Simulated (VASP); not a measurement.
# Si2BN in VASP: further runs

Runs on Si2BN. Level: PBE. Tasks: single point.

Everything below comes from runs of VASP 6.6.1. Logs are shortened: lines on timing, memory, paths and dates and some standing lists are left out, and cuts for length are marked.

## (1) The cell of the first run

It takes space group P-3m1 (No. 164, trigonal). The conventional cell has a = 3.996 Å, b = 3.996 Å, c = 4.142 Å, α = 90.00°, β = 90.00°, γ = 120.00°. Si (site symmetry 3m) has 3 N at 2.31 Å and 3 Si at 2.31 Å and 6 B at 3.09 to 3.11 Å within 3.2 Å. Within 2.7 Å of B (site symmetry -3m) lie 2 N at 2.07 Å. N (site symmetry -3m) has 2 B at 2.07 Å and 6 Si at 2.31 Å within 2.7 Å.

The cell was generated, and may not be a known phase.

## (2) Single point, PBE, collinear spin, ferromagnetic start

INCAR reads:

```
  ALGO = Normal
  EDIFF = 1E-6
  ENCUT = 600
  GGA = PE
  GGA_COMPAT = F
  ISIF = 2
  ISMEAR = 0
  ISPIN = 2
  LASPH = T
  LCHARG = F
  LORBIT = 11
  LREAL = F
  LWAVE = F
  MAGMOM = 0 0 0 1
  NBANDS = 20
  NELM = 200
  PREC = Accurate
  SIGMA = 0.1
```

KPOINTS reads:

```
k-points
0
Gamma
  6 6 4
```

POSCAR reads:

```
Si2BN
1.0
    3.9960264400      0.0000000000      0.0000000000
   -1.9980132200      3.4606604100      0.0000000000
    0.0000000000      0.0000000000      4.1424619800
Si B N
2 1 1
Direct
    0.3333333300      0.6666666700      0.0028389300
    0.6666666700      0.3333333300      0.9971610700
    0.0000000000      0.0000000000      0.5000000000
    0.0000000000      0.0000000000      0.0000000000
```

Potentials or basis: VASP PAW PBE potentials, release 64 (Si, B, N).

The run is started by

```
cat potpaw_PBE.64/Si/POTCAR potpaw_PBE.64/B/POTCAR potpaw_PBE.64/N/POTCAR > POTCAR
mpirun -np 1 vasp_std > vasp.out
```

OUTCAR:

```text
EDIFF = 1E-6
   ENCUT = 600
   GGA = PE
   ISIF = 2
   ISMEAR = 0
   ISPIN = 2
   LASPH = T
   LORBIT = 11
   LREAL = F
   NELM = 200
   PREC = Accurate

 ion  position               nearest neighbor table
   1  0.333  0.667  0.003-   4 2.31   4 2.31   4 2.31   2 2.31   2 2.31   2 2.31
   2  0.667  0.333  0.997-   4 2.31   4 2.31   4 2.31   1 2.31   1 2.31   1 2.31
   3  0.000  0.000  0.500-
   4  0.000  0.000  0.000-   1 2.31   2 2.31   1 2.31   2 2.31   2 2.31   1 2.31

  LATTYP: Found a hexagonal cell.
 ALAT       =     3.9960264400
 C/A-ratio  =     1.0366452881

  Lattice vectors:

 A1 = (   3.9960264400,   0.0000000000,   0.0000000000)
 A2 = (  -1.9980132200,   3.4606604100,   0.0000000000)
 A3 = (   0.0000000000,   0.0000000000,   4.1424619800)

Analysis of symmetry for initial positions (statically):
=====================================================================
 Subroutine PRICEL returns:
 Original cell was already a primitive cell.

 Routine SETGRP: Setting up the symmetry group for a
 hexagonal supercell.

 Subroutine GETGRP returns: Found 12 space group operations
 (whereof 12 operations were pure point group operations)
 out of a pool of 24 trial point group operations.

The static configuration has the point symmetry D_3d.

Analysis of symmetry for dynamics (positions and initial velocities):
=====================================================================
 Subroutine PRICEL returns:
 Original cell was already a primitive cell.

 Routine SETGRP: Setting up the symmetry group for a
 hexagonal supercell.

 Subroutine GETGRP returns: Found 12 space group operations
 (whereof 12 operations were pure point group operations)
 out of a pool of 24 trial point group operations.

The dynamic configuration has the point symmetry D_3d.

Analysis of structural, dynamic, and magnetic symmetry:
=====================================================================
 Subroutine PRICEL returns:
 Original cell was already a primitive cell.

 Routine SETGRP: Setting up the symmetry group for a
 hexagonal supercell.

 Subroutine GETGRP returns: Found 12 space group operations
 (whereof 12 operations were pure point group operations)
 out of a pool of 24 trial point group operations.

The overall configuration has the point symmetry D_3d.

 Subroutine INISYM returns: Found 12 space group operations
 (whereof 12 operations are pure point group operations),
 and found     1 'primitive' translations

----------------------------------------------------------------------------------------

                                     Primitive cell

  volume of cell :      57.2857

  direct lattice vectors                    reciprocal lattice vectors
     3.996026440  0.000000000  0.000000000     0.250248594  0.144481093  0.000000000
    -1.998013220  3.460660410  0.000000000     0.000000000  0.288962187  0.000000000
     0.000000000  0.000000000  4.142461980     0.000000000  0.000000000  0.241402336

  length of vectors
     3.996026440  3.996026439  4.142461980     0.288962187  0.288962187  0.241402336

  position of ions in fractional coordinates (direct lattice)
     0.333333330  0.666666670  0.002838930
     0.666666670  0.333333330  0.997161070
     0.000000000  0.000000000  0.500000000
     0.000000000  0.000000000  0.000000000

  ion indices of the primitive-cell ions
   primitive index   ion index
                 1           1
                 2           2
                 3           3
                 4           4

----------------------------------------------------------------------------------------

 KPOINTS: k-points

Automatic generation of k-mesh.
 Grid dimensions read from file:
 generate k-points for:    6    6    4

 Generating k-lattice:

  Cartesian coordinates                     Fractional coordinates (reciprocal lattice)
     0.041708099  0.024080182  0.000000000     0.166666667  0.000000000  0.000000000
     0.000000000  0.048160364  0.000000000     0.000000000  0.166666667  0.000000000
     0.000000000  0.000000000  0.060350584     0.000000000  0.000000000  0.250000000

  Length of vectors
     0.048160364  0.048160364  0.060350584

  Shift w.r.t. Gamma in fractional coordinates (k-lattice)
     0.000000000  0.000000000  0.000000000

 Subroutine IBZKPT returns following result:
 ===========================================

 Found     24 irreducible k-points:

 Following reciprocal coordinates:
            Coordinates               Weight
  0.000000  0.000000  0.000000      1.000000
  0.166667  0.000000  0.000000      6.000000
  0.333333  0.000000  0.000000      6.000000
  0.500000  0.000000  0.000000      3.000000
  0.166667  0.166667  0.000000      6.000000
  0.333333  0.166667  0.000000     12.000000
[... 16 lines left out ...]
  0.333333  0.166667  0.500000     12.000000
  0.333333  0.333333  0.500000      2.000000
   k-points           NKPTS =     24   k-points in BZ     NKDIM =     24   number of bands    NBANDS=     20
   number of dos      NEDOS =    301   number of ions     NIONS =      4
   total plane-waves  NPLWV =  36864
   dimension x,y,z NGX =    32 NGY =   32 NGZ =   36
   dimension x,y,z NGXF=    64 NGYF=   64 NGZF=   72
   ions per type =               2   1   1
   NGX,Y,Z   is equivalent  to a cutoff of  13.31, 13.31, 14.45 a.u.
   NGXF,Y,Z  is equivalent  to a cutoff of  26.63, 26.63, 28.90 a.u.
 SYSTEM =  unknown system
   PREC   = accura    normal or accurate (medium, high low for compatibility)
   ISTART =      0    job   : 0-new  1-cont  2-samecut
   ICHARG =      2    charge: 1-file 2-atom 10-const
   ISPIN  =      2    spin polarized calculation?
   LNONCOLLINEAR =      F non collinear calculations
   LSORBIT =      F    spin-orbit coupling
   LASPH  =      T    aspherical Exc in radial PAW
   ENCUT  =  600.0 eV  44.10 Ry    6.64 a.u.   7.98  7.98  8.27*2*pi/ulx,y,z
   NELM   =    200;   NELMIN=  2; NELMDL= -5     # of ELM steps
   EDIFF  = 0.1E-05   stopping-criterion for ELM
   LREAL  =      F    real-space projection
   EDIFFG = 0.1E-04   stopping-criterion for IOM
   NSW    =      0    number of steps for IOM
   IBRION =     -1    ionic relax: 0-MD 1-quasi-New 2-CG
   NFREE  =      0    steps in history (QN), initial steepest desc. (CG)
   ISIF   =      2    stress and relaxation
   ISYM   =      2    0-nonsym 1-usesym 2-fastsym
   POTIM  = 0.5000    time-step for ionic-motion
   TEBEG  =    0.0;   TEEND  =   0.0 temperature during run
   PSTRESS=    0.0 pullay stress
   NELECT =      16.0000    total number of electrons
   NUPDOWN=      -1.0000    fix difference up-down
   EMIN   =  10.00;   EMAX   =-10.00  energy-range for DOS
   EFERMI =   0.00;   METHOD = LEGACY
   ISMEAR =     0;   SIGMA  =   0.10  broadening in eV -4-tet -1-fermi 0-gaus
   EFERMI_NEDOS =   21; number of points for ismear=-14 and -15
   IALGO  =     38    algorithm
   IMIX   =      4    mixing-type and parameters
     AMIX     =   0.40;   BMIX     =  1.00
     AMIX_MAG =   1.60;   BMIX_MAG =  1.00
  volume/ion in A,a.u.               =      14.32        96.65
  Fermi-wavevector in a.u.,A,eV,Ry     =   1.070121  2.022235 15.580832  1.145159
  Thomas-Fermi vector in A             =   2.205821
   LORBIT       =     11    0 simple, 1 ext, 2 COOP (PROOUT), +10 PAW based schemes
   GGA     = PE    functional components
   LHFCALC =     F    Hartree Fock is set to
   AEXX    =    0.0000 exact exchange contribution
   IVDW    =     0    specifies the selected vdW correction
   LEPSILON=     F    determine dielectric tensor
   LRPA    =     F    only Hartree local field effects (RPA)
 spin polarized calculation
 Gauss-broadening in eV      SIGMA  =   0.10
  energy-cutoff  :      600.00
  volume of cell :       57.29
 maximum number of plane-waves:      1926
   NGX = 15   NGY = 15   NGZ = 17

 number of electron      16.0000000 magnetization      -0.0088226

 number of electron      16.0000000 magnetization       0.0002935

 Free energy of the ion-electron system (eV)
  ---------------------------------------------------
  ext. energy  EPLUGINS =         0.00000000
  ---------------------------------------------------
  free energy    TOTEN  =       -17.94945886 eV

  energy without entropy =      -17.93888872  energy(sigma->0) =      -17.94417379

 E-fermi :   5.5024     XC(G=0): -10.1676

 val. band max:        5.4808869890   @ k =   0.5000   0.0000   0.0000
 cond. band min:       5.5831912362   @ k =   0.3333   0.1667   0.0000
 fundamental gap:      0.1023042472
 Fermi energy:         5.5024237285

 spin component 1

 k-point     1 :       0.0000    0.0000    0.0000
  band No.  band energies     occupation
      1     -10.7058      1.00000
      2      -1.9791      1.00000
      3      -0.2781      1.00000
      4       0.5990      1.00000
      5       0.5990      1.00000
      6       1.6143      1.00000
[... 12 lines left out ...]
     19      16.2094      0.00000
[... 512 lines left out ...]
      3      -3.7940      1.00000
      4      -1.4725      1.00000
      5       2.8142      1.00000
      6       2.8142      1.00000
[... 12 lines left out ...]
     19      17.2628      0.00000
     20      17.9415      0.00000
 Fermi energy:         5.5024237285

 spin component 2

 k-point     1 :       0.0000    0.0000    0.0000
  band No.  band energies     occupation
      1     -10.7058      1.00000
      2      -1.9790      1.00000
      3      -0.2780      1.00000
      4       0.5990      1.00000
      5       0.5990      1.00000
      6       1.6144      1.00000
[... 12 lines left out ...]
     19      16.2099      0.00000
[... 513 lines left out ...]
      4      -1.4724      1.00000
      5       2.8144      1.00000
      6       2.8144      1.00000
[... 12 lines left out ...]
     19      17.2629      0.00000
     20      17.9418      0.00000

------------------------ aborting loop because EDIFF is reached ----------------------------------------

  FORCE on cell =-STRESS in cart. coord.  units (eV):
  Direction    XX          YY          ZZ          XY          YZ          ZX
  --------------------------------------------------------------------------------------
  -------------------------------------------------------------------------------------
  Total        2.9542501      2.9542501     -6.0576650      0.0000000      0.0000000     -0.0000000
  in kB       82.6250944     82.6250943   -169.4220636      0.0000000      0.0000000     -0.0000000
  external PRESSURE =      -1.3906250 kB  Pullay stress =       0.0000000 kB

 VOLUME and BASIS-vectors are now :
 -----------------------------------------------------------------------------
  energy-cutoff  :      600.00
  volume of cell :       57.29
      direct lattice vectors                 reciprocal lattice vectors
     3.996026440  0.000000000  0.000000000     0.250248594  0.144481093  0.000000000
    -1.998013220  3.460660410  0.000000000     0.000000000  0.288962187  0.000000000
     0.000000000  0.000000000  4.142461980     0.000000000  0.000000000  0.241402336

 POSITION                                       TOTAL-FORCE (eV/Angst)
 -----------------------------------------------------------------------------------
     -0.00000      2.30711      0.01176         0.000000     -0.000000      0.053010
      1.99801      1.15355      4.13070        -0.000000      0.000000     -0.053010
      0.00000      0.00000      2.07123        -0.000000      0.000000      0.000000
      0.00000      0.00000      0.00000        -0.000000      0.000000      0.000000
 -----------------------------------------------------------------------------------
    total drift:                                0.000000     -0.000000     -0.000000

  FREE ENERGIE OF THE ION-ELECTRON SYSTEM (eV)
  ---------------------------------------------------
  free  energy   TOTEN  =       -17.9494588550 eV

  energy  without entropy=      -17.9388887213  energy(sigma->0) =      -17.94417379

 total charge

# of ion       s       p       d       tot
------------------------------------------
    1        0.850   0.730   0.000   1.579
    2        0.850   0.730   0.000   1.579
    3        0.867   0.505   0.000   1.372
    4        1.352   2.143   0.000   3.495
--------------------------------------------------
tot          3.918   4.107   0.000   8.026

 magnetization (x)

# of ion       s       p       d       tot
------------------------------------------
    1        0.000   0.000   0.000   0.000
    2        0.000   0.000   0.000   0.000
    3        0.000   0.000   0.000   0.000
    4       -0.000   0.000   0.000  -0.000
--------------------------------------------------
tot          0.000   0.000   0.000   0.000
```

Run time: 65 s. Hardware: 1 thread of Intel Xeon 8481C, shared host; peak memory 0.23 GiB.

What came out:

- Free energy: -17.9495 eV
- Pressure: -0.1 GPa
- Largest force: 0.053 eV/Å
- Band gap on the k mesh: zero (filled and empty bands overlap)
- Net moment: 0.00 μB per cell
- Valence electrons inside the program's atomic spheres: Si 1.58; B 1.37; N 3.50

Forces on the atoms (eV/Å):
```
Si   0.000  0.000  0.053
Si   0.000  0.000 -0.053
B    0.000  0.000  0.000
N    0.000  0.000  0.000
```

Levels at points of the mesh, in eV from the Fermi level:
Spin up:
```
           k point  band 5  band 6  band 7  band 8  band 9  band 10  band 11  band 12
(0.00, 0.00, 0.00)   -4.90   -3.89   -2.20   -2.20    0.34     0.99     2.92     2.92
(0.50, 0.00, 0.00)   -4.93   -3.14   -0.20   -0.02    1.51     1.85     2.63     2.79
(0.00, 0.00, 0.50)   -4.63   -2.00   -2.00   -0.28    0.90     1.64     1.64     2.21
(0.50, 0.00, 0.50)   -5.58   -3.62    0.62    0.76    0.92     2.05     2.30     3.85
```
Spin down:
| k point | band 6 | band 7 | band 8 | band 9 | band 10 | band 11 |
| --- | --- | --- | --- | --- | --- | --- |
| (0.00, 0.00, 0.00) | -3.89 | -2.20 | -2.20 | 0.34 | 0.99 | 2.92 |
| (0.50, 0.00, 0.00) | -3.14 | -0.19 | -0.02 | 1.51 | 1.85 | 2.63 |
| (0.00, 0.00, 0.50) | -2.00 | -2.00 | -0.28 | 0.90 | 1.64 | 1.64 |
| (0.50, 0.00, 0.50) | -3.62 | 0.62 | 0.76 | 0.92 | 2.05 | 2.30 |

Caveat: the k points lie up to 0.38 Å⁻¹ apart, too coarse for converged energies and pressures of a metal.

## (3) Single point, PBE, collinear spin, ferromagnetic start

This run uses another cell than the first one, of 13.72 Å³/atom.

INCAR reads:

```
SYSTEM = Si2BN
ALGO = Normal ; EDIFF = 1E-6
ENCUT = 600 ; GGA = PE
GGA_COMPAT = .FALSE. ; ISIF = 2
ISMEAR = 0 ; ISPIN = 2
LASPH = .TRUE. ; LCHARG = .TRUE.
LELF = .TRUE. ; LORBIT = 11
LREAL = .FALSE. ; LVHAR = .TRUE.
LWAVE = .FALSE. ; MAGMOM = 0 0 0 1
NBANDS = 20 ; NELM = 200
PREC = Accurate ; SIGMA = 0.1
```

KPOINTS reads:

```
k-points
0
G
  6 6 6
  0 0 0
```

POSCAR reads:

```
Si2BN
1.0
    4.8982182885      0.0000000000      0.0000000000
   -2.4491091443      4.2419814711      0.0000000000
    0.0000000000      0.0000000000      2.6414424367
Si B N
2 1 1
Direct
    0.3333333333      0.6666666667      0.0000000000
    0.6666666667      0.3333333333      0.0000000000
    0.0000000000      0.0000000000      0.5000000000
    0.0000000000      0.0000000000      0.0000000000
```

Potentials or basis: VASP PAW PBE potentials, release 64 (Si, B, N).

The run is started by

```
cat potpaw_PBE.64/Si/POTCAR potpaw_PBE.64/B/POTCAR potpaw_PBE.64/N/POTCAR > POTCAR
mpirun -np 1 vasp_std > vasp.out
```

It took 80 s on 1 thread of Intel Xeon 8481C, shared host; peak memory 0.24 GiB.

Results (log left out):

- Free energy: -23.9244 eV
- Pressure: -0.4 GPa
- Band gap on the k mesh: zero (filled and empty bands overlap)
- Net moment: 0.00 μB per cell
- Valence electrons inside the program's atomic spheres: Si 1.52; B 2.21; N 3.98

Stress tensor (GPa, compression positive):
```
-0.14  0.00  0.00
 0.00 -0.14  0.00
 0.00  0.00 -0.77
```

Levels at points of the mesh, in eV from the Fermi level:
Spin up:
| k point | band 4 | band 5 | band 6 | band 7 | band 8 | band 9 | band 10 | band 11 | band 12 | band 13 |
| --- | --- | --- | --- | --- | --- | --- | --- | --- | --- | --- |
| (0.00, 0.00, 0.00) | -7.28 | -7.28 | -5.86 | -3.27 | -3.27 | 3.25 | 3.25 | 5.78 | 7.90 | 8.21 |
| (0.50, 0.00, 0.00) | -8.35 | -7.74 | -4.98 | -1.71 | -1.14 | 2.76 | 2.83 | 5.31 | 7.68 | 7.92 |
| (0.00, 0.00, 0.50) | -4.38 | -4.05 | -4.05 | -1.11 | -0.70 | 0.05 | 0.05 | 0.10 | 0.10 | 4.12 |
| (0.50, 0.00, 0.50) | -4.49 | -4.41 | -4.02 | -2.75 | -1.71 | -0.45 | 1.15 | 2.12 | 2.64 | 4.85 |
Spin down:
```
           k point  band 6  band 7  band 8  band 9  band 10  band 11
(0.00, 0.00, 0.00)   -5.86   -3.27   -3.27    3.25     3.25     5.78
(0.50, 0.00, 0.00)   -4.98   -1.71   -1.14    2.76     2.83     5.31
(0.00, 0.00, 0.50)   -4.05   -1.11   -0.70    0.05     0.05     0.10
(0.50, 0.00, 0.50)   -4.02   -2.75   -1.71   -0.45     1.15     2.12
```

Caveat: the k points lie up to 0.40 Å⁻¹ apart, too coarse for converged energies and pressures of a metal.

The gap in the log of VASP goes by the Fermi energy; the results here count the filled bands.